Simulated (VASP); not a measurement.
**TiO: single point with LDA**

TiO:

```
CELL_PARAMETERS angstrom
3.03100 0.00000 0.00000
-1.51550 2.62492 0.00000
0.00000 0.00000 3.23770
ATOMIC_POSITIONS crystal
Ti 0.66667 0.33333 0.00000
O 0.00000 0.00000 0.50000
```

| Property | Result |
| --- | --- |
| Program | VASP 6.6.1 |
| Task | single point |
| Functional | LDA |
| Potentials or basis | VASP PAW LDA potentials, release 64 (Ti_sv, O) |
| Cutoff | 600 eV |
| k mesh | 12 × 12 × 10 |
| Occupations | gaussian, width 0.05 eV |
| Spin | no spin polarisation |

```json
{
  "Pressure": "-45.0 GPa",
  "Band gap on the k mesh": "zero (filled and empty bands touch)"
}
```

Stress tensor (GPa, compression positive):
```
-37.82   0.00   0.00
  0.00 -37.82   0.00
  0.00   0.00 -59.21
```

Levels at points of the mesh, in eV from the Fermi level:
```
           k point  band 7  band 8  band 9  band 10  band 11  band 12
(0.00, 0.00, 0.00)   -3.88   -3.88   -2.37     0.53     0.94     0.94
(0.50, 0.00, 0.00)   -5.09   -3.90   -1.68     0.99     1.42     1.73
(0.00, 0.00, 0.50)   -3.65   -3.65    0.02     0.02     0.02     1.43
(0.50, 0.00, 0.50)   -6.06   -4.62   -0.83     0.86     1.82     2.08
```

Wall time 44 s on 1 thread of Intel(R) Xeon(R) Processor (Emerald Rapids), with other jobs on the host, peak memory 0.17 GiB.

Caveat: the stress differs along the axes, from -59 to -38 GPa; semilocal functionals often make such compounds metallic where correlation or magnetic order opens a gap, which also shifts bond lengths.
